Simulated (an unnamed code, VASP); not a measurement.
# Mg3Zr: VASP beside the unnamed code

Contents of INCAR:

```
SYSTEM = Mg3Zr
ALGO     = Normal         ! electronic algorithm
EDIFF    = 1E-7           ! SCF threshold, eV
ENCUT    = 520            ! plane-wave cutoff, eV
ISIF     = 2              ! what is computed and relaxed
ISMEAR   = 0              ! smearing method
LASPH    = .True.         ! aspherical terms in the spheres
LCHARG   = .False.        ! write CHGCAR
LREAL    = .False.        ! projectors in reciprocal space
LWAVE    = .False.        ! write WAVECAR
NBANDS   = 17             ! bands
NELM     = 100            ! most SCF steps
PREC     = Accurate       ! precision mode
SIGMA    = 0.05           ! smearing width, eV
```

File KPOINTS:

```
k-points
0
Gamma
  5 5 5
  0 0 0
```

The input POSCAR:

```
Mg3Zr
1.0
   -0.0032350894      3.4419276226      3.4479577769
    3.4509240651     -0.0064427065      3.4511626506
    3.4509792356      3.4451900131     -0.0064964543
Mg Zr
3 1
Direct
    0.0043920141      0.0039390698     -0.0056516591
    0.2545707712      0.2554128382      0.2422392863
    0.7544098074      0.7562506589      0.7436413178
    0.5050376952      0.5042472058      0.4940929602
```

Input for the unnamed code:

```yaml
crystal:
  lattice:
    - [-0.0032350893734232056, 3.441927622586701, 3.4479577769387753]
    - [3.4509240650825315, -0.006442706460979076, 3.4511626506007125]
    - [3.4509792355536932, 3.445190013087385, -0.006496454268107368]
  atoms:
    - { symbol: Mg, position: [0.004392014099940255, 0.003939069760373687, -0.005651659123137888] }
    - { symbol: Mg, position: [0.25457077120927624, 0.25541283823402167, 0.24223928632234068] }
    - { symbol: Mg, position: [0.754409807372626, 0.7562506589385456, 0.743641317777638] }
    - { symbol: Zr, position: [0.5050376951905491, 0.5042472057757317, 0.4940929602386588] }
kpoints:
  mp_grid:
    grid: [5, 5, 5]
hamiltonian:
  xc: lda
scf:
  occupations:
    method: gaussian
    width: 0.05
output:
  forces: true
  stress: true
```

Alike in both runs: task single point; functional LDA; k mesh 5 × 5 × 5; occupations gaussian, width 0.05 eV; no spin polarisation.

|  | VASP | unnamed code |
| --- | --- | --- |
| version | VASP 6.6.1 | unnamed code |
| potentials or method | VASP PAW LDA potentials, release 64 (Mg, Zr_sv) | plane waves, PAW |
| plane-wave cutoff (eV) | 520 | 420 |
| valence electrons in the cell | 18 | 42 |

The unnamed code gave:

- pressure (GPa): -0.1
- traceless stress, the component that is largest in VASP (GPa): 0.14
- rms of the force components (eV/Å): 0.021

Q: Estimate VASP's values.

A: Pressure (GPa): -0.5; traceless stress, the component that is largest in VASP (GPa): 0.14; rms of the force components (eV/Å): 0.021.

LDA's correlation is that of Perdew and Zunger in VASP and of Perdew and Wang (1992) in the unnamed code. Atom by atom the forces differ by 0.000 eV/Å (rms over components). VASP's potentials hold 18 valence electrons a cell and the unnamed code's 42, so a difference there can come from the potentials and not from the codes.
